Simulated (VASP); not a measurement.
Here is a VASP 6.6.1 calculation.

INCAR

```
ALGO = Normal
DIPOL = 0.5 0.5 0.632
EDIFF = 1E-6
ENCUT = 520
GGA = PS
GGA_COMPAT = F
IDIPOL = 3
ISIF = 2
ISMEAR = 0
IVDW = 13
LASPH = T
LCHARG = F
LDIPOL = T
LREAL = F
LWAVE = F
NBANDS = 28
NELM = 120
NELMDL = -8
PREC = Accurate
SIGMA = 0.04
```

Contents of KPOINTS:

```
k-points
0
Gamma
  12 12 1
```

Contents of POSCAR:

```
Zr2CO2
1.0
    3.3146613598      0.0000000000      0.0000000000
   -1.6573306799      2.8705809425      0.0000000000
    0.0000000000      0.0000000000     26.2800000000
O Zr C
2 2 1
Direct
    0.6666666667      0.3333333333      0.5453285717
    0.3333333333      0.6666666667      0.7179698982
    0.3333333333      0.6666666667      0.5791139811
    0.6666666667      0.3333333333      0.6840972649
    0.0000000000      0.0000000000      0.6315825288
```

Potentials or basis: VASP PAW PBE potentials, release 64 (O, Zr_sv, C).

The run is started by

```sh
$ cat potpaw_PBE.64/O/POTCAR potpaw_PBE.64/Zr_sv/POTCAR potpaw_PBE.64/C/POTCAR > POTCAR
$ mpirun -np 1 vasp_std > vasp.out
```

Q: Predict the band gap on the k mesh.

A: 1.02 eV (least direct gap 1.77 eV).

Q: What does it give for the largest force?

A: 0.059 eV/Å.

Forces on the atoms (eV/Å):
```
O    0.000  0.000 -0.059
O    0.000  0.000  0.028
Zr   0.000  0.000  0.011
Zr   0.000  0.000  0.006
C    0.000  0.000  0.015
```

Caveat: the PAW data sets were made with another functional, which shifts forces and pressure a little.

Cost: the PBEsol+D4 single point behind this (5 atoms in its input) took 8.2 min on one MPI rank of Intel Xeon 8481C. The host was shared with other jobs, which can slow a run.
